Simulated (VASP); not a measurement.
# ZrPbI6 (P1) in VASP: single point with PBEsol

Aim: the single point of ZrPbI6 with PBEsol.

Program: VASP 6.6.1. These are calculated values, not measurements. Logs are shortened: lines on timing, memory, paths and dates and some standing lists are left out, and cuts for length are marked.

## Step 1: The cell of the first run

The typed cell holds 8 atoms: a = 7.930 Å, b = 7.931 Å, c = 7.931 Å, α = 55.35°, β = 55.34°, γ = 55.34°.

## Step 2: Single point, PBEsol

INCAR reads:

```
SYSTEM = ZrPbI6
PREC = Accurate
ENCUT = 520
EDIFF = 1E-6
ISMEAR = -1
SIGMA = 0.05
LREAL = .FALSE.
LASPH = .TRUE.
NELM = 100
ALGO = Normal
ISIF = 2
LWAVE = .FALSE.
LCHARG = .FALSE.
GGA = PS
NBANDS = 44
```

KPOINTS reads:

```
Automatic mesh
0
G
  4 4 4
  0 0 0
```

POSCAR reads:

```
ZrPbI6
1.0
    3.6826913833      2.1256788463      6.6939885961
   -3.6830492459      2.1265873071      6.6938959747
    0.0006032141     -4.2532129793      6.6942442407
Zr Pb I
1 1 6
Direct
    0.4964248776      0.5011669948      0.5034080877
   -0.0037044847      0.0012480574      0.0035185004
    0.5461526442      0.9135011299      0.2802286134
    0.9086226124      0.2781957258      0.5532859848
    0.7194985061      0.4513959309      0.0910805167
    0.0841159131      0.7242909878      0.4535369422
    0.4465500010      0.0890086251      0.7262089761
    0.2733330811      0.5510859100      0.9156004205
```

Potentials or basis: VASP PAW PBE potentials, release 64 (Zr_sv, Pb_d, I).

Launch:

```
$ cat potpaw_PBE.64/Zr_sv/POTCAR potpaw_PBE.64/Pb_d/POTCAR potpaw_PBE.64/I/POTCAR > POTCAR
$ mpirun -np 1 vasp_std > vasp.out
```

OUTCAR:

```text
SYSTEM = ZrPbI6
   PREC = Accurate
   ENCUT = 520
   EDIFF = 1E-6
   ISMEAR = -1
   LREAL = .FALSE.
   LASPH = .TRUE.
   NELM = 100
   ISIF = 2
   GGA = PS

 ion  position               nearest neighbor table
   1  0.496  0.501  0.503-   4 2.84   8 2.84   7 2.84   3 2.84   5 2.84   6 2.84
   2  0.996  0.001  0.004-   5 3.20   3 3.20   6 3.20   7 3.20   8 3.20   4 3.20
   3  0.546  0.914  0.280-   1 2.84   2 3.20
   4  0.909  0.278  0.553-   1 2.84   2 3.20
   5  0.719  0.451  0.091-   1 2.84   2 3.20
   6  0.084  0.724  0.454-   1 2.84   2 3.20
   7  0.447  0.089  0.726-   1 2.84   2 3.20
   8  0.273  0.551  0.916-   1 2.84   2 3.20

  LATTYP: Found a triclinic cell.
 ALAT       =    12.7586922222
 B/A-ratio  =     0.5772791098
 C/A-ratio  =     0.6215892824
 COS(alpha) =     0.0000384695
 COS(beta)  =     0.2681643529
 COS(gamma) =     0.8660091779

  Lattice vectors:

 A1 = (   0.0015642908, -12.7586921120,   0.0006039106)
 A2 = (  -3.6820881692,  -6.3788918256,   0.0002556446)
 A3 = (   3.6830492459,  -2.1265873071,  -6.6938959747)

Analysis of symmetry for initial positions (statically):
=====================================================================
 Subroutine PRICEL returns:
 Original cell was already a primitive cell.

 Routine SETGRP: Setting up the symmetry group for a
 triclinic supercell.

 Subroutine GETGRP returns: Found  1 space group operations
 (whereof  1 operations were pure point group operations)
 out of a pool of  2 trial point group operations.

The static configuration has the point symmetry C_1 .

Analysis of symmetry for dynamics (positions and initial velocities):
=====================================================================
 Subroutine PRICEL returns:
 Original cell was already a primitive cell.

 Routine SETGRP: Setting up the symmetry group for a
 triclinic supercell.

 Subroutine GETGRP returns: Found  1 space group operations
 (whereof  1 operations were pure point group operations)
 out of a pool of  2 trial point group operations.

The dynamic configuration has the point symmetry C_1 .

 Subroutine INISYM returns: Found  1 space group operations
 (whereof  1 operations are pure point group operations),
 and found     1 'primitive' translations

----------------------------------------------------------------------------------------

                                     Primitive cell

  volume of cell :     314.5438

  direct lattice vectors                    reciprocal lattice vectors
     3.682691383  2.125678846  6.693988596     0.135772716  0.078396943  0.049797555
    -3.683049246  2.126587307  6.693895975    -0.135754634  0.078363653  0.049800871
     0.000603214 -4.253212979  6.694244241    -0.000019959 -0.156753525  0.049788127

  length of vectors
     7.930334779  7.930666343  7.931123941     0.164499567  0.164469783  0.164470440

  position of ions in fractional coordinates (direct lattice)
     0.496424878  0.501166995  0.503408088
     0.996295515  0.001248057  0.003518500
     0.546152644  0.913501130  0.280228613
     0.908622612  0.278195726  0.553285985
     0.719498506  0.451395931  0.091080517
     0.084115913  0.724290988  0.453536942
     0.446550001  0.089008625  0.726208976
     0.273333081  0.551085910  0.915600420

  ion indices of the primitive-cell ions
   primitive index   ion index
                 1           1
                 2           2
                 3           3
                 4           4
                 5           5
                 6           6
                 7           7
                 8           8

----------------------------------------------------------------------------------------

 KPOINTS: Automatic mesh

Automatic generation of k-mesh.
 Grid dimensions read from file:
 generate k-points for:    4    4    4

 Generating k-lattice:

  Cartesian coordinates                     Fractional coordinates (reciprocal lattice)
     0.033943179  0.019599236  0.012449389     0.250000000  0.000000000 -0.000000000
    -0.033938658  0.019590913  0.012450218     0.000000000  0.250000000  0.000000000
    -0.000004990 -0.039188381  0.012447032    -0.000000000 -0.000000000  0.250000000

  Length of vectors
     0.041124892  0.041117446  0.041117610

  Shift w.r.t. Gamma in fractional coordinates (k-lattice)
     0.000000000  0.000000000  0.000000000

 Subroutine IBZKPT returns following result:
 ===========================================

 Found     36 irreducible k-points:

 Following reciprocal coordinates:
            Coordinates               Weight
  0.000000  0.000000  0.000000      1.000000
  0.250000 -0.000000  0.000000      2.000000
  0.500000 -0.000000  0.000000      1.000000
  0.000000  0.250000  0.000000      2.000000
  0.250000  0.250000  0.000000      2.000000
  0.500000  0.250000 -0.000000      2.000000
[... 16 lines left out ...]
 -0.000000 -0.250000  0.250000      2.000000
  0.250000 -0.250000  0.250000      2.000000
 [... further k-points ...]
   k-points           NKPTS =     36   k-points in BZ     NKDIM =     36   number of bands    NBANDS=     44
   number of dos      NEDOS =    301   number of ions     NIONS =      8
   total plane-waves  NPLWV = 216000
   dimension x,y,z NGX =    60 NGY =   60 NGZ =   60
   dimension x,y,z NGXF=   120 NGYF=  120 NGZF=  120
   ions per type =               1   1   6
   NGX,Y,Z   is equivalent  to a cutoff of  12.58, 12.58, 12.58 a.u.
   NGXF,Y,Z  is equivalent  to a cutoff of  25.16, 25.15, 25.15 a.u.
 SYSTEM =  ZrPbI6
   PREC   = accura    normal or accurate (medium, high low for compatibility)
   ISTART =      0    job   : 0-new  1-cont  2-samecut
   ICHARG =      2    charge: 1-file 2-atom 10-const
   ISPIN  =      1    spin polarized calculation?
   LNONCOLLINEAR =      F non collinear calculations
   LSORBIT =      F    spin-orbit coupling
   LASPH  =      T    aspherical Exc in radial PAW
   ENCUT  =  520.0 eV  38.22 Ry    6.18 a.u.  14.75 14.75 14.75*2*pi/ulx,y,z
   NELM   =    100;   NELMIN=  2; NELMDL= -5     # of ELM steps
   EDIFF  = 0.1E-05   stopping-criterion for ELM
   LREAL  =      F    real-space projection
   EDIFFG = 0.1E-04   stopping-criterion for IOM
   NSW    =      0    number of steps for IOM
   IBRION =     -1    ionic relax: 0-MD 1-quasi-New 2-CG
   NFREE  =      0    steps in history (QN), initial steepest desc. (CG)
   ISIF   =      2    stress and relaxation
   ISYM   =      2    0-nonsym 1-usesym 2-fastsym
   POTIM  = 0.5000    time-step for ionic-motion
   TEBEG  =    0.0;   TEEND  =   0.0 temperature during run
   PSTRESS=    0.0 pullay stress
   NELECT =      68.0000    total number of electrons
   NUPDOWN=      -1.0000    fix difference up-down
   EMIN   =  10.00;   EMAX   =-10.00  energy-range for DOS
   EFERMI =   0.00;   METHOD = LEGACY
   ISMEAR =    -1;   SIGMA  =   0.05  broadening in eV -4-tet -1-fermi 0-gaus
   EFERMI_NEDOS =   21; number of points for ismear=-14 and -15
   IALGO  =     38    algorithm
   IMIX   =      4    mixing-type and parameters
     AMIX     =   0.40;   BMIX     =  1.00
     AMIX_MAG =   1.60;   BMIX_MAG =  1.00
  volume/ion in A,a.u.               =      39.32       265.33
  Fermi-wavevector in a.u.,A,eV,Ry     =   0.982541  1.856734 13.134891  0.965387
  Thomas-Fermi vector in A             =   2.113632
   LORBIT       =      0    0 simple, 1 ext, 2 COOP (PROOUT), +10 PAW based schemes
   GGA     = PS    functional components
   LHFCALC =     F    Hartree Fock is set to
   AEXX    =    0.0000 exact exchange contribution
   IVDW    =     0    specifies the selected vdW correction
   LEPSILON=     F    determine dielectric tensor
   LRPA    =     F    only Hartree local field effects (RPA)
 non-spin polarized calculation
  energy-cutoff  :      520.00
  volume of cell :      314.54
 maximum number of plane-waves:      8526
 NGX is ok and might be reduce to    60

 number of electron      68.0000000 magnetization

 Free energy of the ion-electron system (eV)
  ---------------------------------------------------
  ext. energy  EPLUGINS =         0.00000000
  ---------------------------------------------------
  free energy    TOTEN  =       -29.62761375 eV

  energy without entropy =      -29.62761307  energy(sigma->0) =      -29.62761341

 E-fermi :   3.5836     XC(G=0):  -8.5231

 val. band max:        2.9459646638   @ k =   0.0000   0.0000   0.0000
 cond. band min:       4.1961273801   @ k =   0.5000  -0.0000   0.0000
 fundamental gap:      1.2501627163
 Fermi energy:         3.5835978679

 k-point     1 :       0.0000    0.0000    0.0000
  band No.  band energies     occupation
      1     -46.3532      2.00000
      2     -24.3837      2.00000
      3     -24.3837      2.00000
      4     -24.3733      2.00000
      5     -13.3771      2.00000
      6     -13.3771      2.00000
[... 36 lines left out ...]
     43       8.3587      0.00000
     44       9.0253      0.00000

 k-point     2 :       0.2500   -0.0000    0.0000
  band No.  band energies     occupation
      1     -46.3532      2.00000
      2     -24.3837      2.00000
      3     -24.3837      2.00000
      4     -24.3733      2.00000
      5     -13.3771      2.00000
      6     -13.3770      2.00000
[... 36 lines left out ...]
     43       9.0870      0.00000
     44       9.2190      0.00000

 k-point     3 :       0.5000   -0.0000    0.0000
  band No.  band energies     occupation
      1     -46.3532      2.00000
      2     -24.3837      2.00000
      3     -24.3837      2.00000
      4     -24.3733      2.00000
      5     -13.3771      2.00000
      6     -13.3769      2.00000
[... 36 lines left out ...]
     43       8.8832      0.00000
     44       9.2209      0.00000

 k-point     4 :       0.0000    0.2500    0.0000
  band No.  band energies     occupation
      1     -46.3532      2.00000
      2     -24.3837      2.00000
      3     -24.3837      2.00000
      4     -24.3733      2.00000
      5     -13.3771      2.00000
      6     -13.3770      2.00000
[... 882 lines left out ...]
     43       8.6145      0.00000
     44       9.0683      0.00000

 k-point    23 :      -0.0000   -0.2500    0.2500
  band No.  band energies     occupation
      1     -46.3532      2.00000
      2     -24.3837      2.00000
      3     -24.3837      2.00000
      4     -24.3733      2.00000
      5     -13.3771      2.00000
      6     -13.3769      2.00000
[... 36 lines left out ...]
     43       8.7722      0.00000
     44       9.0025      0.00000

 k-point    24 :       0.2500   -0.2500    0.2500
  band No.  band energies     occupation
      1     -46.3532      2.00000
      2     -24.3837      2.00000
      3     -24.3837      2.00000
      4     -24.3733      2.00000
      5     -13.3770      2.00000
      6     -13.3770      2.00000
[... 36 lines left out ...]
     43       8.7593      0.00000
     44       9.2257      0.00000

 [... further k-points ...]
[... 5 lines left out ...]
  --------------------------------------------------------------------------------------
  -------------------------------------------------------------------------------------
  Total        0.0946108      0.0939929      0.1081064      0.0057782      0.0036702     -0.0031834
  in kB        0.4819146      0.4787676      0.5506565      0.0294321      0.0186947     -0.0162152
  external PRESSURE =       0.5037796 kB  Pullay stress =       0.0000000 kB

 VOLUME and BASIS-vectors are now :
 -----------------------------------------------------------------------------
  energy-cutoff  :      520.00
  volume of cell :      314.54
      direct lattice vectors                 reciprocal lattice vectors
     3.682691383  2.125678846  6.693988596     0.135772716  0.078396943  0.049797555
    -3.683049246  2.126587307  6.693895975    -0.135754634  0.078363653  0.049800871
     0.000603214 -4.253212979  6.694244241    -0.000019959 -0.156753525  0.049788127

 POSITION                                       TOTAL-FORCE (eV/Angst)
 -----------------------------------------------------------------------------------
     -0.01734     -0.02009     10.04776        -0.000908      0.000063      0.000107
      3.66445      2.10549      6.70110         0.000384      0.000105     -0.000573
     -1.35299      1.91171     11.64674        -0.004370      0.005773      0.004132
      2.32190      0.16980     11.64835         0.007339      0.001712      0.003595
      0.98723      2.10197      8.44763         0.002348      0.007139     -0.003697
     -2.35755     -0.20992      8.44749        -0.007060     -0.001523     -0.003704
      1.31712     -1.95021      8.44644         0.004887     -0.006228     -0.003502
     -1.02252     -2.14129     11.64785        -0.002621     -0.007041      0.003642
 -----------------------------------------------------------------------------------
    total drift:                               -0.000078     -0.000075      0.000012

  FREE ENERGIE OF THE ION-ELECTRON SYSTEM (eV)
  ---------------------------------------------------
  free  energy   TOTEN  =       -29.6276137486 eV

  energy  without entropy=      -29.6276130653  energy(sigma->0) =      -29.62761341
```

It took 12 min on 1 thread of Intel Xeon Platinum 8259CL at 2.50GHz (Skylake/Cascade Lake), shared host; peak memory 0.79 GiB.

What came out:

* Free energy: -29.6276 eV
* Pressure: 0.1 GPa
* Largest force: 0.009 eV/Å
* Band gap on the k mesh: 1.25 eV (least direct gap 1.46 eV)

Forces on the atoms (eV/Å):
```
Zr  -0.001  0.000  0.000
Pb   0.000  0.000 -0.001
I   -0.004  0.006  0.004
I    0.007  0.002  0.004
I    0.002  0.007 -0.004
I   -0.007 -0.002 -0.004
I    0.005 -0.006 -0.004
I   -0.003 -0.007  0.004
```

Caveat: the PAW data sets were made with another functional, which shifts forces and pressure a little; spin-orbit coupling is left out, which moves the levels of the heavy elements.
